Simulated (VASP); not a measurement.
# Ru (P6_3/mmc) in VASP: notebook, part 2 of 2

VASP 6.6.1. The steps go on from the part before.

**3. Single point, PBE**

INCAR

```
SYSTEM = Ru
  PREC = Accurate
  ENCUT = 500
  EDIFF = 1E-6
  ISMEAR = 0
  SIGMA = 0.1
  LREAL = .FALSE.
  LASPH = .TRUE.
  NELM = 120
  ALGO = Normal
  ISIF = 2
  LWAVE = .FALSE.
  LCHARG = .FALSE.
  GGA = PE
  NBANDS = 21
  GGA_COMPAT = .FALSE.
```

KPOINTS

```
Automatic mesh
0
G
  18 18 10
  0 0 0
```

POSCAR

```
Ru
1.0
    2.7198287521      0.0000000000      0.0000000000
   -1.3599143760      2.3554407932      0.0000000000
    0.0000000000      0.0000000000      4.2967647742
Ru
2
Direct
    0.3333333333      0.6666666667      0.2500000000
    0.6666666667      0.3333333333      0.7500000000
```

Potentials or basis: VASP PAW PBE potentials, release 64 (Ru_pv).

Run with:

```console
$ cat potpaw_PBE.64/Ru_pv/POTCAR > POTCAR
$ mpirun -np 1 vasp_std > vasp.out
```

OUTCAR:

```text
SYSTEM = Ru
   PREC = Accurate
   ENCUT = 500
   EDIFF = 1E-6
   ISMEAR = 0
   LREAL = .FALSE.
   LASPH = .TRUE.
   NELM = 120
   ISIF = 2
   GGA = PE

 ion  position               nearest neighbor table
   1  0.333  0.667  0.250-   2 2.66   2 2.66   2 2.66   2 2.66   2 2.66   2 2.66
   2  0.667  0.333  0.750-   1 2.66   1 2.66   1 2.66   1 2.66   1 2.66   1 2.66

  LATTYP: Found a hexagonal cell.
 ALAT       =     2.7198287521
 C/A-ratio  =     1.5797923935

  Lattice vectors:

 A1 = (   2.7198287521,   0.0000000000,   0.0000000000)
 A2 = (  -1.3599143760,   2.3554407932,   0.0000000000)
 A3 = (   0.0000000000,   0.0000000000,   4.2967647742)

Analysis of symmetry for initial positions (statically):
=====================================================================
 Subroutine PRICEL returns:
 Original cell was already a primitive cell.

 Routine SETGRP: Setting up the symmetry group for a
 hexagonal supercell.

 Subroutine GETGRP returns: Found 24 space group operations
 (whereof 12 operations were pure point group operations)
 out of a pool of 24 trial point group operations.

The static configuration has the point symmetry D_3d.
 The point group associated with its full space group is D_6h.
[... 160 lines left out ...]

  energy without entropy =      -18.46244807  energy(sigma->0) =      -18.46710407

 E-fermi :  12.5868     XC(G=0): -14.0348

 val. band max:       12.5842843761   @ k =   0.1667   0.1111   0.3000
 cond. band min:      12.5892114967   @ k =   0.4444   0.1111   0.5000
 fundamental gap:      0.0049271207
 Fermi energy:        12.5867517431

 k-point     1 :       0.0000    0.0000    0.0000
  band No.  band energies     occupation
      1     -31.0054      2.00000
      2     -30.1122      2.00000
      3     -30.1122      2.00000
      4     -29.9477      2.00000
      5     -29.9477      2.00000
      6     -29.9083      2.00000
[... 565 lines left out ...]
     20      23.0330      0.00000
     21      23.6423      0.00000

 [... further k-points ...]

------------------------ aborting loop because EDIFF is reached ----------------------------------------

  FORCE on cell =-STRESS in cart. coord.  units (eV):
  Direction    XX          YY          ZZ          XY          YZ          ZX
  --------------------------------------------------------------------------------------
  -------------------------------------------------------------------------------------
  Total       -0.0063528     -0.0063528     -0.0078191     -0.0000000      0.0000000      0.0000000
  in kB       -0.3697589     -0.3697589     -0.4551070     -0.0000000      0.0000000      0.0000000
  external PRESSURE =      -0.3982083 kB  Pullay stress =       0.0000000 kB

 VOLUME and BASIS-vectors are now :
 -----------------------------------------------------------------------------
  energy-cutoff  :      500.00
  volume of cell :       27.53
      direct lattice vectors                 reciprocal lattice vectors
     2.719828752  0.000000000  0.000000000     0.367670207  0.212274493  0.000000000
    -1.359914376  2.355440793  0.000000000     0.000000000  0.424548986  0.000000000
     0.000000000  0.000000000  4.296764774     0.000000000  0.000000000  0.232733243

 POSITION                                       TOTAL-FORCE (eV/Angst)
 -----------------------------------------------------------------------------------
     -0.00000      1.57029      1.07419         0.000000      0.000000      0.000000
      1.35991      0.78515      3.22257        -0.000000     -0.000000      0.000000
 -----------------------------------------------------------------------------------
    total drift:                                0.000000     -0.000000      0.000000

  FREE ENERGIE OF THE ION-ELECTRON SYSTEM (eV)
  ---------------------------------------------------
  free  energy   TOTEN  =       -18.4717600636 eV

  energy  without entropy=      -18.4624480742  energy(sigma->0) =      -18.46710407
```

OSZICAR:

```text
N       E                     dE             d eps       ncg     rms          rms(c)
DAV:   1     0.282389271903E+03    0.28239E+03   -0.17235E+04  9356   0.144E+03
DAV:   2    -0.140784551180E+02   -0.29647E+03   -0.28733E+03  9539   0.437E+02
DAV:   3    -0.197866930493E+02   -0.57082E+01   -0.56747E+01 10929   0.681E+01
DAV:   4    -0.198299813661E+02   -0.43288E-01   -0.43236E-01 11807   0.566E+00
DAV:   5    -0.198305314965E+02   -0.55013E-03   -0.54672E-03 10625   0.566E-01    0.172E+01
DAV:   6    -0.185511710290E+02    0.12794E+01   -0.29089E+00 10679   0.167E+01    0.447E+00
DAV:   7    -0.184790985434E+02    0.72072E-01   -0.39138E-01 10759   0.464E+00    0.103E+00
DAV:   8    -0.184720551135E+02    0.70434E-02   -0.16782E-02 10195   0.104E+00    0.302E-01
DAV:   9    -0.184717531005E+02    0.30201E-03   -0.75992E-04 10655   0.290E-01    0.331E-02
DAV:  10    -0.184717633059E+02   -0.10205E-04   -0.53080E-05 10519   0.751E-02    0.184E-02
DAV:  11    -0.184717600989E+02    0.32070E-05   -0.97146E-06 10524   0.295E-02    0.126E-03
DAV:  12    -0.184717600636E+02    0.35326E-07   -0.63000E-08  6137   0.255E-03
   1 F= -.18471760E+02 E0= -.18467104E+02  d E =-.931199E-02
```

stdout:

```text
POSCAR found type information on POSCAR Ru
 POSCAR found :  1 types and       2 ions
 scaLAPACK will be used
 LDA part: xc-table for (Slater+PW92), standard interpolation
 POSCAR, INCAR and KPOINTS ok, starting setup
 FFT: planning ... GRIDC
 FFT: planning ... GRID_SOFT
 FFT: planning ... GRID
 WAVECAR not read
 entering main loop
```

Run time: 78 s. Hardware: 1 thread of Intel Xeon (Emerald Rapids), shared host; peak memory 0.21 GiB.

What came out:

```
Free energy            : -18.4718 eV
Pressure               : 0.0 GPa
Band gap on the k mesh : zero (bands 14 and 15 overlap by 3.07 eV)
```

The gap in the log of VASP goes by the Fermi energy; the results here count the filled bands.